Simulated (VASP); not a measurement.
A run of VASP 6.6.1 is set up as follows.

Contents of INCAR:

```
PREC     = Accurate       # precision mode
ENCUT    = 520            # plane-wave cutoff, eV
EDIFF    = 1E-6           # SCF threshold, eV
ISMEAR   = 0              # smearing method
SIGMA    = 0.1            # smearing width, eV
LREAL    = False          # projectors in reciprocal space
LASPH    = True           # aspherical terms in the spheres
NELM     = 80             # most SCF steps
ALGO     = Normal         # electronic algorithm
ISIF     = 2              # what is computed and relaxed
LWAVE    = False          # write WAVECAR
LCHARG   = False          # write CHGCAR
LDIPOL   = True         
IDIPOL   = 3            
DIPOL    = 0.5 0.5 0.500
GGA      = PE             # functional
IBRION   = 2              # ionic algorithm
NSW      = 60             # ionic steps
EDIFFG   = -0.04          # ionic threshold
```

KPOINTS

```
Automatic mesh
0
Gamma
  7 7 1
```

File POSCAR:

```
Li
1.0
    3.5000000000      0.0000000000      0.0000000000
    0.0000000000      3.5000000000      0.0000000000
    0.0000000000      0.0000000000     30.5000002100
Li
7
Selective dynamics
Direct
    0.5000000000      0.5000000000      0.3278688502  F F F
    0.0000000000      0.0000000000      0.3852459001  F F F
    0.5000000000      0.5000000000      0.4426229501  F F F
    0.0000000000      0.0000000000      0.5000000000  T T T
    0.5000000000      0.5000000000      0.5573770499  T T T
    0.0000000000      0.0000000000      0.6147540999  T T T
    0.5000000000      0.5000000000      0.6721311498  T T T
```

Potentials or basis: VASP PAW PBE potentials, release 64 (Li_sv).

Run with:

```bash
$ cat potpaw_PBE.64/Li_sv/POTCAR > POTCAR
$ mpirun -np 1 vasp_std > vasp.out
```

Question: Estimate the energy gained by relaxing.

Answer: 0.5 meV/atom.

Question: What does it give for the band gap on the k mesh?

Answer: Zero (an odd number of electrons rules out a gap without spin polarisation).

The path:
```tsv
step	energy change (eV)	largest force on free atoms (eV/Å)	pressure (GPa)
1	0.0000	0.0998	-0.44
2	-0.0005	0.0941	-0.44
3	-0.0017	0.0752	-0.44
4	-0.0034	0.0395	-0.45
```

Caveat: the cutoff is under 1.25 times the usual one of these potentials, so pressure, stress and relaxed cells hold a basis-set (Pulay) error.

Run time: the PBE relaxation behind this (7 atoms in its input) took 4.2 min of wall time on one MPI rank of Intel Xeon 8481C. The host was shared with other jobs, which can slow a run.
